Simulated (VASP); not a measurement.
# H2CSO in VASP: a series of runs

Runs on H2CSO. Level: r2SCAN+D3(BJ). Tasks: single point.

All numbers are computed with VASP 6.6.1; they aren't measurements. Logs are shortened: lines on timing, memory, paths and dates and some standing lists are left out, and cuts for length are marked.

### Step 1. The cell of the first run

The cell holds a disordered packing, 25 atoms: a = 7.982 Å, b = 7.982 Å, c = 7.982 Å, α = 90.00°, β = 90.00°, γ = 90.00°.

### Step 2. Single point, r2SCAN+D3(BJ)

POSCAR

```
H2CSO
1.0
    7.9817290000      0.0000000000      0.0000000000
    0.0000000000      7.9817290000      0.0000000000
    0.0000000000      0.0000000000      7.9817290000
H O C S
10 5 5 5
Direct
    0.0124910279      0.5262644222      0.4317861456
    0.0396530626      0.5953847844      0.3704460525
    0.5802126331      0.9048916594      0.7344523975
    0.5019087970      0.8865247116      0.6789255812
    0.1742103747      0.7354546866      1.0580790202
    0.1672569941      0.6518387182      1.0959530197
    0.1407840331      0.8867251694      0.5661680571
    0.2108816273      0.8858481665      0.5001923769
    0.8175922786      0.6992845786      0.7350036565
    0.8364478423      0.6126617428      0.7261208693
    0.2141140096      0.0688071469     -0.1407589759
    0.5482646680      0.7567909159      0.0458421978
    0.9013585904      0.9544297984      0.0755851270
    0.7231766451      0.2432806225      0.7964063927
    0.4162381359      0.2306016654      0.5536018574
    0.2623742299      0.0992767357     -0.0044351293
    0.5073462153      0.6963654116      0.1703766189
    0.8536245718      0.9829950378      0.2126105760
    0.7645210706      0.3105968644      0.9189612927
    0.3706465103      0.3343135303      0.6460755558
    0.3412543824      0.1476872993      0.1700132891
    0.4726670124      0.6345116453      0.3528558787
    0.7909564457      0.9989063773      0.3984725615
    0.8084839763      0.4010033415      1.0876089629
    0.3239523667      0.4845817241      0.7576428616
```

INCAR.step1

```
SYSTEM = H2CSO
PREC = Accurate ; ENCUT = 1100
ISMEAR = -1 ; SIGMA = 0.05
LREAL = Auto ; LASPH = .True.
NELM = 120 ; NBANDS = 63
GGA = PE ; ALGO = Normal
EDIFF = 1E-5 ; LWAVE = .True.
LCHARG = .False. ; GGA_COMPAT = .False.
```

INCAR.step2

```
SYSTEM = H2CSO
PREC = Accurate ; ENCUT = 1100
EDIFF = 1E-6 ; ISMEAR = -1
SIGMA = 0.05 ; LREAL = Auto
LASPH = .True. ; NELM = 120
ALGO = Normal ; ISIF = 2
LWAVE = .False. ; LCHARG = .True.
METAGGA = R2SCAN ; LMIXTAU = .True.
IVDW = 12 ; VDW_S6 = 1.0
VDW_S8 = 0.78981345 ; VDW_A1 = 0.49484001
VDW_A2 = 5.73083694 ; LELF = .True.
LVHAR = .True. ; NBANDS = 63
ISTART = 1 ; GGA_COMPAT = .False.
```

KPOINTS

```
regular mesh
0
Gamma
  1 1 1
  0 0 0
```

Potentials or basis: VASP PAW PBE potentials, release 64 (H_h, O_h, C_h, S).

The run is started by

```
$ cat potpaw_PBE.64/H_h/POTCAR potpaw_PBE.64/O_h/POTCAR potpaw_PBE.64/C_h/POTCAR potpaw_PBE.64/S/POTCAR > POTCAR
$ cp INCAR.step1 INCAR
$ mpirun -np 1 vasp_gam > vasp.out
$ cp INCAR.step2 INCAR
$ mpirun -np 1 vasp_gam > vasp.out
```

OUTCAR:

```text
SYSTEM = H2CSO
   PREC = Accurate
   ENCUT = 1100
   EDIFF = 1E-6
   ISMEAR = -1
   LREAL = Auto
   LASPH = .True.
   NELM = 120
   ISIF = 2
   METAGGA = R2SCAN
   IVDW = 12
   ISTART = 1
 IVDW          = 12

 ion  position               nearest neighbor table
   1  0.012  0.526  0.432-   2 0.77
   2  0.040  0.595  0.370-   1 0.77
   3  0.580  0.905  0.734-   4 0.78
   4  0.502  0.887  0.679-   3 0.78
   5  0.174  0.735  0.058-   6 0.73
   6  0.167  0.652  0.096-   5 0.73
   7  0.141  0.887  0.566-   8 0.77
   8  0.211  0.886  0.500-   7 0.77
   9  0.818  0.699  0.735-  10 0.71
  10  0.836  0.613  0.726-   9 0.71
  11  0.214  0.069  0.859-  16 1.18
  12  0.548  0.757  0.046-  17 1.15
  13  0.901  0.954  0.076-  18 1.18
  14  0.723  0.243  0.796-  19 1.16
  15  0.416  0.231  0.554-  20 1.17
  16  0.262  0.099  0.996-  11 1.18  21 1.58
  17  0.507  0.696  0.170-  12 1.15  22 1.56
  18  0.854  0.983  0.213-  13 1.18  23 1.57
  19  0.765  0.311  0.919-  14 1.16  24 1.57
  20  0.371  0.334  0.646-  15 1.17  25 1.54
  21  0.341  0.148  0.170-  16 1.58
  22  0.473  0.635  0.353-  17 1.56
  23  0.791  0.999  0.398-  18 1.57
  24  0.808  0.401  0.088-  19 1.57
  25  0.324  0.485  0.758-  20 1.54

  LATTYP: Found a simple cubic cell.
 ALAT       =     7.9817290000

  Lattice vectors:

 A1 = (   7.9817290000,   0.0000000000,   0.0000000000)
 A2 = (   0.0000000000,   7.9817290000,   0.0000000000)
 A3 = (   0.0000000000,   0.0000000000,   7.9817290000)

Analysis of symmetry for initial positions (statically):
=====================================================================
 Subroutine PRICEL returns:
 Original cell was already a primitive cell.

 Routine SETGRP: Setting up the symmetry group for a
 simple cubic supercell.

 Subroutine GETGRP returns: Found  1 space group operations
 (whereof  1 operations were pure point group operations)
 out of a pool of 48 trial point group operations.

The static configuration has the point symmetry C_1 .

Analysis of symmetry for dynamics (positions and initial velocities):
=====================================================================
 Subroutine PRICEL returns:
 Original cell was already a primitive cell.

 Routine SETGRP: Setting up the symmetry group for a
 simple cubic supercell.

 Subroutine GETGRP returns: Found  1 space group operations
 (whereof  1 operations were pure point group operations)
 out of a pool of 48 trial point group operations.

The dynamic configuration has the point symmetry C_1 .

 Subroutine INISYM returns: Found  1 space group operations
 (whereof  1 operations are pure point group operations),
 and found     1 'primitive' translations

----------------------------------------------------------------------------------------

                                     Primitive cell

  volume of cell :     508.5000

  direct lattice vectors                    reciprocal lattice vectors
     7.981729000  0.000000000  0.000000000     0.125286138  0.000000000  0.000000000
     0.000000000  7.981729000  0.000000000     0.000000000  0.125286138  0.000000000
     0.000000000  0.000000000  7.981729000     0.000000000  0.000000000  0.125286138

  length of vectors
     7.981729000  7.981729000  7.981729000     0.125286138  0.125286138  0.125286138

  position of ions in fractional coordinates (direct lattice)
     0.012491028  0.526264422  0.431786146
     0.039653063  0.595384784  0.370446053
     0.580212633  0.904891659  0.734452398
     0.501908797  0.886524712  0.678925581
     0.174210375  0.735454687  0.058079020
     0.167256994  0.651838718  0.095953020
[... 17 lines left out ...]
     0.808483976  0.401003342  0.087608963
     0.323952367  0.484581724  0.757642862

  ion indices of the primitive-cell ions
   primitive index   ion index
                 1           1
                 2           2
                 3           3
                 4           4
                 5           5
                 6           6
[... 17 lines left out ...]
                24          24
                25          25

----------------------------------------------------------------------------------------

 KPOINTS: regular mesh

Automatic generation of k-mesh.
 Grid dimensions read from file:
 generate k-points for:    1    1    1

 Generating k-lattice:

  Cartesian coordinates                     Fractional coordinates (reciprocal lattice)
     0.125286138  0.000000000  0.000000000     1.000000000  0.000000000  0.000000000
     0.000000000  0.125286138  0.000000000     0.000000000  1.000000000  0.000000000
     0.000000000  0.000000000  0.125286138     0.000000000  0.000000000  1.000000000

  Length of vectors
     0.125286138  0.125286138  0.125286138

  Shift w.r.t. Gamma in fractional coordinates (k-lattice)
     0.000000000  0.000000000  0.000000000

 Subroutine IBZKPT returns following result:
 ===========================================

 Found      1 irreducible k-points:

 Following reciprocal coordinates:
            Coordinates               Weight
  0.000000  0.000000  0.000000      1.000000
   k-points           NKPTS =      1   k-points in BZ     NKDIM =      1   number of bands    NBANDS=     63
   number of dos      NEDOS =    301   number of ions     NIONS =     25
   total plane-waves  NPLWV = 729000
   dimension x,y,z NGX =    90 NGY =   90 NGZ =   90
   dimension x,y,z NGXF=   180 NGYF=  180 NGZF=  180
   ions per type =              10   5   5   5
   NGX,Y,Z   is equivalent  to a cutoff of  18.75, 18.75, 18.75 a.u.
   NGXF,Y,Z  is equivalent  to a cutoff of  37.49, 37.49, 37.49 a.u.
 SYSTEM =  H2CSO
   PREC   = accura    normal or accurate (medium, high low for compatibility)
   ISTART =      1    job   : 0-new  1-cont  2-samecut
   ICHARG =      0    charge: 1-file 2-atom 10-const
   ISPIN  =      1    spin polarized calculation?
   LNONCOLLINEAR =      F non collinear calculations
   LSORBIT =      F    spin-orbit coupling
   LASPH  =      T    aspherical Exc in radial PAW
   ENCUT  = 1100.0 eV  80.85 Ry    8.99 a.u.  21.58 21.58 21.58*2*pi/ulx,y,z
   NELM   =    120;   NELMIN=  2; NELMDL=  0     # of ELM steps
   EDIFF  = 0.1E-05   stopping-criterion for ELM
   LREAL  =      T    real-space projection
   EDIFFG = 0.1E-04   stopping-criterion for IOM
   NSW    =      0    number of steps for IOM
[... 5 lines left out ...]
   TEBEG  =    0.0;   TEEND  =   0.0 temperature during run
   PSTRESS=    0.0 pullay stress
   NELECT =      90.0000    total number of electrons
   NUPDOWN=      -1.0000    fix difference up-down
   EMIN   =  10.00;   EMAX   =-10.00  energy-range for DOS
   EFERMI =   0.00;   METHOD = LEGACY
   ISMEAR =    -1;   SIGMA  =   0.05  broadening in eV -4-tet -1-fermi 0-gaus
   EFERMI_NEDOS =   21; number of points for ismear=-14 and -15
   IALGO  =     38    algorithm
   IMIX   =      4    mixing-type and parameters
     AMIX     =   0.40;   BMIX     =  1.00
     AMIX_MAG =   1.60;   BMIX_MAG =  1.00
  volume/ion in A,a.u.               =      20.34       137.26
  Fermi-wavevector in a.u.,A,eV,Ry     =   0.919162  1.736964 11.495000  0.844859
  Thomas-Fermi vector in A             =   2.044325
   LORBIT       =      0    0 simple, 1 ext, 2 COOP (PROOUT), +10 PAW based schemes
   METAGGA = R2SCAN    functional components
   LHFCALC =     F    Hartree Fock is set to
   AEXX    =    0.0000 exact exchange contribution
   IVDW    =    12    specifies the selected vdW correction
   LEPSILON=     F    determine dielectric tensor
   LRPA    =     F    only Hartree local field effects (RPA)
 non-spin polarized calculation
  energy-cutoff  :     1100.00
  volume of cell :      508.50
 maximum number of plane-waves:     21058
 NGX is ok and might be reduce to    90
   NGX = 43   NGY = 43   NGZ = 43

 number of electron      89.9999999 magnetization

 Free energy of the ion-electron system (eV)
  ---------------------------------------------------
  ext. energy  EPLUGINS =         0.00000000
  ---------------------------------------------------
  free energy    TOTEN  =      -162.32560180 eV

  energy without entropy =     -162.32560180  energy(sigma->0) =     -162.32560180

 E-fermi :  -2.3853     XC(G=0):  -6.4855

 val. band max:       -3.5945822741   @ k =   0.0000   0.0000   0.0000
 cond. band min:       1.6779251944   @ k =   0.0000   0.0000   0.0000
 fundamental gap:      5.2725074685
 Fermi energy:        -2.3853244861

 k-point     1 :       0.0000    0.0000    0.0000
  band No.  band energies     occupation
      1     -26.4264      2.00000
      2     -26.2639      2.00000
      3     -26.0538      2.00000
      4     -25.9271      2.00000
      5     -25.8765      2.00000
      6     -17.8597      2.00000
[... 49 lines left out ...]
     56       3.2456      0.00000
     57       3.8886      0.00000
 [bands above 57 left out]

------------------------ aborting loop because EDIFF is reached ----------------------------------------

 Edisp (eV)   -0.74416

 E8    (eV) :    -0.1580

  FORCE on cell =-STRESS in cart. coord.  units (eV):
  Direction    XX          YY          ZZ          XY          YZ          ZX
  --------------------------------------------------------------------------------------
  -------------------------------------------------------------------------------------
  Total      -2.71117    -0.18611    -9.15885    -0.81603    -2.29814    -0.63299
  in kB      -8.54234    -0.58640   -28.85761    -2.57114    -7.24097    -1.99442
  external pressure =      -12.66 kB  Pullay stress =        0.00 kB

 VOLUME and BASIS-vectors are now :
 -----------------------------------------------------------------------------
  energy-cutoff  :     1100.00
  volume of cell :      508.50
      direct lattice vectors                 reciprocal lattice vectors
     7.981729000  0.000000000  0.000000000     0.125286138  0.000000000  0.000000000
     0.000000000  7.981729000  0.000000000     0.000000000  0.125286138  0.000000000
     0.000000000  0.000000000  7.981729000     0.000000000  0.000000000  0.125286138

 POSITION                                       TOTAL-FORCE (eV/Angst)
 -----------------------------------------------------------------------------------
      0.09970      4.20050      3.44640         0.217993      0.585655     -0.543383
      0.31650      4.75220      2.95680        -0.235716     -0.606859      0.552011
      4.63110      7.22260      5.86220        -0.959376     -0.215894     -0.649064
      4.00610      7.07600      5.41900         0.950831      0.251039      0.654371
      1.39050      5.87020      0.46357        -0.038208      0.272686     -0.152093
      1.33500      5.20280      0.76587        -0.037918     -0.266695      0.098149
[... 17 lines left out ...]
      6.45310      3.20070      0.69927         0.015985     -0.382278     -0.710190
      2.58570      3.86780      6.04730        -0.323539      0.340859      0.521952
 -----------------------------------------------------------------------------------
    total drift:                               -0.001178      0.001491     -0.008120

  FREE ENERGIE OF THE ION-ELECTRON SYSTEM (eV)
  ---------------------------------------------------
  free  energy   TOTEN  =      -163.0697638191 eV

  energy  without entropy=     -163.0697638190  energy(sigma->0) =     -163.06976382
```

Run time: 9.6 min. Hardware: 1 thread of AMD EPYC 7R13 (Zen 3), shared host; peak memory 1.5 GiB.

Results:

* Free energy: -163.0698 eV
* Pressure: -1.3 GPa
* Largest force: 2.106 eV/Å
* Dispersion energy per atom: -0.030 eV

Forces on the atoms (eV/Å):
```
H    0.218  0.586 -0.543
H   -0.236 -0.607  0.552
H   -0.959 -0.216 -0.649
H    0.951  0.251  0.654
H   -0.038  0.273 -0.152
H   -0.038 -0.267  0.098
H    0.622 -0.004 -0.563
H   -0.590  0.009  0.564
H   -0.266  1.203  0.136
H    0.282 -1.199 -0.148
O    0.422  0.299  2.042
O   -0.219 -0.058 -0.822
O   -0.633  0.762  1.736
O    0.375  0.291  0.427
O   -0.533  0.406  0.720
C    0.202  0.043 -1.069
C    0.450  0.202  1.409
C    0.355 -0.958 -0.690
C   -0.345  0.047  0.275
C    0.852 -0.734 -1.261
S   -0.666 -0.372 -0.959
S   -0.159 -0.141 -0.526
S    0.261  0.224 -1.044
S    0.016 -0.382 -0.710
S   -0.324  0.341  0.522
```

Stress tensor (GPa, compression positive):
```
-0.85 -0.26 -0.20
-0.26 -0.06 -0.72
-0.20 -0.72 -2.89
```

Caveat: the k points lie up to 0.79 Å⁻¹ apart; the atoms stand as in a frame of molecular dynamics; the PAW data sets were made with another functional, which shifts forces and pressure a little.

(Part 1 of 2 ends here.)
